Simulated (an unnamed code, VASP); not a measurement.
# One calculation of NaI, two programs

The input POSCAR:

```
NaI
1.0
    5.2810789418      0.0000000000      0.0000000000
   -2.6405394709      4.5735485230      0.0000000000
    0.0000000000      0.0000000000      6.2976707491
Na I
2 2
Direct
    0.3333333333      0.6666666667     -0.0625515885
    0.6666666667      0.3333333333      0.4374484115
    0.3333333333      0.6666666667      0.4375515885
    0.6666666667      0.3333333333      0.9375515885
```

Contents of INCAR.step1:

```
SYSTEM = NaI
  ALGO = Normal
  EDIFF = 1E-4
  ENCUT = 520
  GGA = PE
  ISMEAR = 0
  LASPH = .TRUE.
  LCHARG = .FALSE.
  LREAL = .FALSE.
  LWAVE = .TRUE.
  NBANDS = 22
  NELM = 60
  PREC = Accurate
  SIGMA = 0.01
```

The input INCAR.step2:

```
SYSTEM = NaI
  ALGO = Normal
  EDIFF = 1E-6
  ENCUT = 520
  ISIF = 2
  ISMEAR = 0
  ISTART = 1
  LASPH = .TRUE.
  LCHARG = .FALSE.
  LMIXTAU = .TRUE.
  LREAL = .FALSE.
  LWAVE = .FALSE.
  METAGGA = R2SCAN
  NBANDS = 22
  NELM = 60
  PREC = Accurate
  SIGMA = 0.01
```

Contents of KPOINTS:

```
k-points
0
G
  6 6 4
  0 0 0
```

Input for the unnamed code:

```yaml
crystal:
  lattice:
    - [5.2810789418, 0.0, 0.0]
    - [-2.6405394709, 4.573548523, 0.0]
    - [0.0, 0.0, 6.2976707491]
  atoms:
    - { symbol: Na, position: [0.3333333333, 0.6666666667, -0.0625515885] }
    - { symbol: Na, position: [0.6666666667, 0.3333333333, 0.4374484115] }
    - { symbol: I, position: [0.3333333333, 0.6666666667, 0.4375515885] }
    - { symbol: I, position: [0.6666666667, 0.3333333333, 0.9375515885] }
kpoints:
  mp_grid: { grid: [6, 6, 4] }
  band_path:
    path:
      - [0.0, 0.0, 0.0]
      - [0.5, 0.0, 0.0]
      - [0.3333333333, 0.3333333333, 0.0]
      - [0.0, 0.0, 0.5]
      - [0.5, 0.0, 0.5]
      - [0.3333333333, 0.3333333333, 0.5]
    npoints: 1
hamiltonian:
  xc: r2scan
scf:
  occupations: { method: fixed }
  n_extra_bands: 5
output:
  forces: true
  stress: true
  eigenvalues: true
```

Change from the starting cell: hydrostatic strain -2.5%.

Alike in both runs: task single point; functional r2SCAN; k mesh 6 × 6 × 4; no spin polarisation.

|  | VASP | unnamed code |
| --- | --- | --- |
| version | VASP 6.6.1 | unnamed code |
| potentials or method | VASP PAW PBE potentials, release 64 (Na_pv, I) | plane waves, PAW |
| plane-wave cutoff (eV) | 520 | 500 |
| occupations | gaussian, width 0.01 eV | fixed |
| valence electrons in the cell | 28 | 52 |

VASP gave:

* gap on the k mesh at the Fermi level (eV): 4.30
* pressure (GPa): 1.1
* traceless stress, the component that is largest in VASP (GPa): 0.09

**Question.** Estimate the unnamed code's values.

**Answer.** gap on the k mesh at the Fermi level (eV): 4.30; pressure (GPa): 1.2; traceless stress, the component that is largest in VASP (GPa): 0.11.

VASP's potentials were made for PBE, not for r2SCAN. VASP's potentials hold 28 valence electrons a cell and the unnamed code's 52, so a difference there can come from the potentials and not from the codes.

Spin-orbit coupling is off throughout.

Run times:

- unnamed code: 8.3 s of wall time on 4 threads of an AMD EPYC (Zen 3), started by `dft run input.yaml --threads 4 --pin off --max-ram 4608MiB --backend cpu --events-out ev --progress --plain --runs-dir out`.

Each time is that of a single run on a host shared with other jobs, which can slow it. A time includes anything else that the run computed. The unnamed code was a development build.
